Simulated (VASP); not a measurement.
# SmW2 (Fm-3m) in VASP: notebook

Runs on SmW2. Level: PBE. Tasks: single point.

All numbers are computed with VASP 6.6.1; they aren't measurements. Logs are shortened: lines on timing, memory, paths and dates and some standing lists are left out, and cuts for length are marked.

### 1 The cell of the first run

It takes space group Fm-3m (No. 225, cubic). The conventional cell has a = 6.165 Å, b = 6.165 Å, c = 6.165 Å, α = 90.00°, β = 90.00°, γ = 90.00°. Within 3.5 Å of Sm (site symmetry m-3m) lie 8 W at 2.67 Å. W (site symmetry -43m) has 4 Sm at 2.67 Å and 6 W at 3.08 Å within 3.5 Å.

The cell was generated, and may not be a known phase.

### 2 Single point, PBE

INCAR

```
ALGO = Normal
EDIFF = 1E-6
ENCUT = 500
GGA = PE
GGA_COMPAT = False
ISIF = 2
ISMEAR = 0
LASPH = True
LCHARG = False
LMAXMIX = 6
LREAL = False
LWAVE = False
NBANDS = 26
NELM = 200
PREC = Accurate
SIGMA = 0.1
```

KPOINTS

```
k-points
0
Gamma
  6 6 6
```

POSCAR

```
SmW2
1.0
    0.0000000000      3.0823114200      3.0823114200
    3.0823114200      0.0000000000      3.0823114200
    3.0823114200      3.0823114200      0.0000000000
Sm W
1 2
Direct
    0.0000000000      0.0000000000      0.0000000000
    0.2500000000      0.2500000000      0.2500000000
    0.7500000000      0.7500000000      0.7500000000
```

Potentials or basis: VASP PAW PBE potentials, release 64 (Sm_3, W_sv), 4f in core.

On the command line:

```sh
cat potpaw_PBE.64/Sm_3/POTCAR potpaw_PBE.64/W_sv/POTCAR > POTCAR
mpirun -np 1 vasp_std > vasp.out
```

OUTCAR:

```text
EDIFF = 1E-6
   ENCUT = 500
   GGA = PE
   ISIF = 2
   ISMEAR = 0
   LASPH = True
   LREAL = False
   NELM = 200
   PREC = Accurate

 ion  position               nearest neighbor table
   1  0.000  0.000  0.000-   3 2.67   3 2.67   3 2.67   2 2.67   3 2.67   2 2.67   2 2.67   2 2.67

   2  0.250  0.250  0.250-   1 2.67   1 2.67   1 2.67   1 2.67   3 3.08   3 3.08   3 3.08   3 3.08
                             3 3.08   3 3.08
   3  0.750  0.750  0.750-   1 2.67   1 2.67   1 2.67   1 2.67   2 3.08   2 3.08   2 3.08   2 3.08
                             2 3.08   2 3.08

  LATTYP: Found a face centered cubic cell.
 ALAT       =     6.1646228400

  Lattice vectors:

 A1 = (   0.0000000000,   3.0823114200,   3.0823114200)
 A2 = (   3.0823114200,   0.0000000000,   3.0823114200)
 A3 = (   3.0823114200,   3.0823114200,   0.0000000000)

Analysis of symmetry for initial positions (statically):
=====================================================================
 Subroutine PRICEL returns:
 Original cell was already a primitive cell.

 Routine SETGRP: Setting up the symmetry group for a
 face centered cubic supercell.

 Subroutine GETGRP returns: Found 48 space group operations
 (whereof 48 operations were pure point group operations)
 out of a pool of 48 trial point group operations.

The static configuration has the point symmetry O_h .

Analysis of symmetry for dynamics (positions and initial velocities):
=====================================================================
 Subroutine PRICEL returns:
 Original cell was already a primitive cell.

 Routine SETGRP: Setting up the symmetry group for a
 face centered cubic supercell.

 Subroutine GETGRP returns: Found 48 space group operations
 (whereof 48 operations were pure point group operations)
 out of a pool of 48 trial point group operations.

The dynamic configuration has the point symmetry O_h .

 Subroutine INISYM returns: Found 48 space group operations
 (whereof 48 operations are pure point group operations),
 and found     1 'primitive' translations

----------------------------------------------------------------------------------------

                                     Primitive cell

[... 75 lines left out ...]
   ISTART =      0    job   : 0-new  1-cont  2-samecut
   ICHARG =      2    charge: 1-file 2-atom 10-const
   ISPIN  =      1    spin polarized calculation?
   LNONCOLLINEAR =      F non collinear calculations
   LSORBIT =      F    spin-orbit coupling
   LASPH  =      T    aspherical Exc in radial PAW
   ENCUT  =  500.0 eV  36.75 Ry    6.06 a.u.   7.95  7.95  7.95*2*pi/ulx,y,z
   NELM   =    200;   NELMIN=  2; NELMDL= -5     # of ELM steps
   EDIFF  = 0.1E-05   stopping-criterion for ELM
   LREAL  =      F    real-space projection
   EDIFFG = 0.1E-04   stopping-criterion for IOM
   NSW    =      0    number of steps for IOM
   IBRION =     -1    ionic relax: 0-MD 1-quasi-New 2-CG
   NFREE  =      0    steps in history (QN), initial steepest desc. (CG)
   ISIF   =      2    stress and relaxation
   ISYM   =      2    0-nonsym 1-usesym 2-fastsym
   POTIM  = 0.5000    time-step for ionic-motion
   TEBEG  =    0.0;   TEEND  =   0.0 temperature during run
   PSTRESS=    0.0 pullay stress
   NELECT =      39.0000    total number of electrons
   NUPDOWN=      -1.0000    fix difference up-down
   EMIN   =  10.00;   EMAX   =-10.00  energy-range for DOS
   EFERMI =   0.00;   METHOD = LEGACY
   ISMEAR =     0;   SIGMA  =   0.10  broadening in eV -4-tet -1-fermi 0-gaus
   EFERMI_NEDOS =   21; number of points for ismear=-14 and -15
   IALGO  =     38    algorithm
   IMIX   =      4    mixing-type and parameters
     AMIX     =   0.40;   BMIX     =  1.00
     AMIX_MAG =   1.60;   BMIX_MAG =  1.00
  volume/ion in A,a.u.               =      19.52       131.75
  Fermi-wavevector in a.u.,A,eV,Ry     =   1.429585  2.701523 27.806391  2.043712
  Thomas-Fermi vector in A             =   2.549522
   LORBIT       =      0    0 simple, 1 ext, 2 COOP (PROOUT), +10 PAW based schemes
   GGA     = PE    functional components
   LHFCALC =     F    Hartree Fock is set to
   AEXX    =    0.0000 exact exchange contribution
   IVDW    =     0    specifies the selected vdW correction
   LEPSILON=     F    determine dielectric tensor
   LRPA    =     F    only Hartree local field effects (RPA)
 non-spin polarized calculation
 Gauss-broadening in eV      SIGMA  =   0.10
  energy-cutoff  :      500.00
  volume of cell :       58.57
 maximum number of plane-waves:      1524
   NGX = 15   NGY = 15   NGZ = 15

 number of electron      39.0000005 magnetization

 Free energy of the ion-electron system (eV)
  ---------------------------------------------------
  ext. energy  EPLUGINS =         0.00000000
  ---------------------------------------------------
  free energy    TOTEN  =       -23.12651861 eV

  energy without entropy =      -23.10652460  energy(sigma->0) =      -23.11652161

 E-fermi :   7.3571     XC(G=0): -12.2038

 val. band max:        7.3044599179   @ k =   0.5000   0.3333   0.0000
 cond. band min:       7.3861212056   @ k =   0.3333   0.0000   0.0000
 fundamental gap:      0.0816612877
 Fermi energy:         7.3571071345

 k-point     1 :       0.0000    0.0000    0.0000
  band No.  band energies     occupation
      1     -66.4477      2.00000
      2     -66.4082      2.00000
      3     -31.9579      2.00000
      4     -30.8342      2.00000
      5     -30.8342      2.00000
      6     -30.8342      2.00000
[... 453 lines left out ...]
     25      11.5377      0.00000
     26      11.9336      0.00000

------------------------ aborting loop because EDIFF is reached ----------------------------------------

  FORCE on cell =-STRESS in cart. coord.  units (eV):
  Direction    XX          YY          ZZ          XY          YZ          ZX
  --------------------------------------------------------------------------------------
  -------------------------------------------------------------------------------------
  Total        7.1739486      7.1739486      7.1739486      0.0000000      0.0000000      0.0000000
  in kB      196.2498344    196.2498344    196.2498344      0.0000000      0.0000000      0.0000000
  external PRESSURE =     196.2498344 kB  Pullay stress =       0.0000000 kB

 VOLUME and BASIS-vectors are now :
 -----------------------------------------------------------------------------
  energy-cutoff  :      500.00
  volume of cell :       58.57
      direct lattice vectors                 reciprocal lattice vectors
     0.000000000  3.082311420  3.082311420    -0.162215926  0.162215926  0.162215926
     3.082311420  0.000000000  3.082311420     0.162215926 -0.162215926  0.162215926
     3.082311420  3.082311420  0.000000000     0.162215926  0.162215926 -0.162215926

 POSITION                                       TOTAL-FORCE (eV/Angst)
 -----------------------------------------------------------------------------------
      0.00000      0.00000      0.00000         0.000000      0.000000      0.000000
      1.54116      1.54116      1.54116        -0.000000     -0.000000     -0.000000
      4.62347      4.62347      4.62347         0.000000      0.000000      0.000000
 -----------------------------------------------------------------------------------
    total drift:                               -0.000000     -0.000000      0.000000

  FREE ENERGIE OF THE ION-ELECTRON SYSTEM (eV)
  ---------------------------------------------------
  free  energy   TOTEN  =       -23.1265186114 eV

  energy  without entropy=      -23.1065246016  energy(sigma->0) =      -23.11652161
```

OSZICAR:

```text
N       E                     dE             d eps       ncg     rms          rms(c)
DAV:   1     0.422007366890E+03    0.42201E+03   -0.21514E+04   840   0.156E+03
DAV:   2    -0.884404743108E+01   -0.43085E+03   -0.42410E+03   908   0.481E+02
DAV:   3    -0.253802383727E+02   -0.16536E+02   -0.16210E+02  1070   0.897E+01
DAV:   4    -0.256513006868E+02   -0.27106E+00   -0.27011E+00   912   0.116E+01
DAV:   5    -0.256557942488E+02   -0.44936E-02   -0.44908E-02  1018   0.155E+00    0.271E+01
DAV:   6    -0.232395554197E+02    0.24162E+01   -0.14238E+01   952   0.216E+01    0.101E+01
DAV:   7    -0.231552861701E+02    0.84269E-01   -0.40404E-01   922   0.468E+00    0.563E+00
DAV:   8    -0.231278748207E+02    0.27411E-01   -0.80069E-02   912   0.215E+00    0.243E-01
DAV:   9    -0.231273642215E+02    0.51060E-03   -0.27291E-02   908   0.109E+00    0.266E-01
DAV:  10    -0.231265322779E+02    0.83194E-03   -0.33109E-03   930   0.429E-01    0.340E-02
DAV:  11    -0.231265185789E+02    0.13699E-04   -0.25381E-04  1078   0.899E-02    0.131E-02
DAV:  12    -0.231265187889E+02   -0.21008E-06   -0.12070E-05   896   0.263E-02    0.715E-03
DAV:  13    -0.231265186114E+02    0.17754E-06   -0.35220E-07   486   0.457E-03
   1 F= -.23126519E+02 E0= -.23116522E+02  d E =-.199940E-01
```

Run time: 35 s. Hardware: 1 thread of Intel Xeon 8259CL, shared host; peak memory 0.18 GiB.

Results:

```yaml
Free_energy: -23.1265 eV
Pressure: 19.6 GPa
Band_gap_on_the_k_mesh: zero (an odd number of electrons rules out a gap without spin polarisation)
```

Caveat: the cell stands under pressure; spin-orbit coupling is left out, which moves the levels of the heavy elements; the 4f electrons are frozen in the core, so they carry no moment and show no levels.

### 3 Single point, PBE

This run uses another cell than the first one, of 22.52 Å³/atom.

INCAR

```
SYSTEM = SmW2
  ALGO = Normal
  EDIFF = 1E-6
  ENCUT = 500
  GGA = PE
  GGA_COMPAT = .FALSE.
  ISIF = 2
  ISMEAR = 0
  LASPH = .TRUE.
  LCHARG = .FALSE.
  LMAXMIX = 6
  LREAL = .FALSE.
  LWAVE = .FALSE.
  NBANDS = 26
  NELM = 200
  PREC = Accurate
  SIGMA = 0.1
```

KPOINTS

```
k-points
0
G
  6 6 6
  0 0 0
```

POSCAR

```
SmW2
1.0
    0.0000000000      3.2325741017      3.2325741017
    3.2325741017      0.0000000000      3.2325741017
    3.2325741017      3.2325741017      0.0000000000
Sm W
1 2
Direct
    0.0000000000      0.0000000000      0.0000000000
    0.2500000000      0.2500000000      0.2500000000
    0.7500000000      0.7500000000      0.7500000000
```

Potentials or basis: VASP PAW PBE potentials, release 64 (Sm_3, W_sv), 4f in core.

On the command line:

```sh
cat potpaw_PBE.64/Sm_3/POTCAR potpaw_PBE.64/W_sv/POTCAR > POTCAR
mpirun -np 1 vasp_std > vasp.out
```

Wall time 54 s (1 thread of Intel Xeon 8259CL, shared host); peak memory 0.21 GiB.

Results (log left out):

| Property | Result |
| --- | --- |
| Free energy | -23.6341 eV |
| Pressure | 0.6 GPa |
| Band gap on the k mesh | zero (an odd number of electrons rules out a gap without spin polarisation) |

Levels at points of the mesh, in eV from the Fermi level:
| k point | band 15 | band 16 | band 17 | band 18 | band 19 | band 20 | band 21 | band 22 | band 23 | band 24 |
| --- | --- | --- | --- | --- | --- | --- | --- | --- | --- | --- |
| (0.00, 0.00, 0.00) | -3.27 | -0.83 | -0.83 | -0.83 | -0.09 | -0.09 | -0.09 | 2.74 | 2.74 | 2.74 |
| (0.50, 0.00, 0.00) | -1.96 | -1.96 | -1.34 | -1.34 | -1.11 | -0.54 | -0.54 | 0.50 | 0.78 | 0.78 |
| (0.50, 0.50, 0.00) | -2.66 | -2.06 | -1.11 | -1.11 | -0.50 | 0.32 | 0.32 | 1.72 | 3.07 | 3.16 |

Caveat: spin-orbit coupling is left out, which moves the levels of the heavy elements; the 4f electrons are frozen in the core, so they carry no moment and show no levels.

The gap in the log of VASP goes by the Fermi energy; the results here count the filled bands.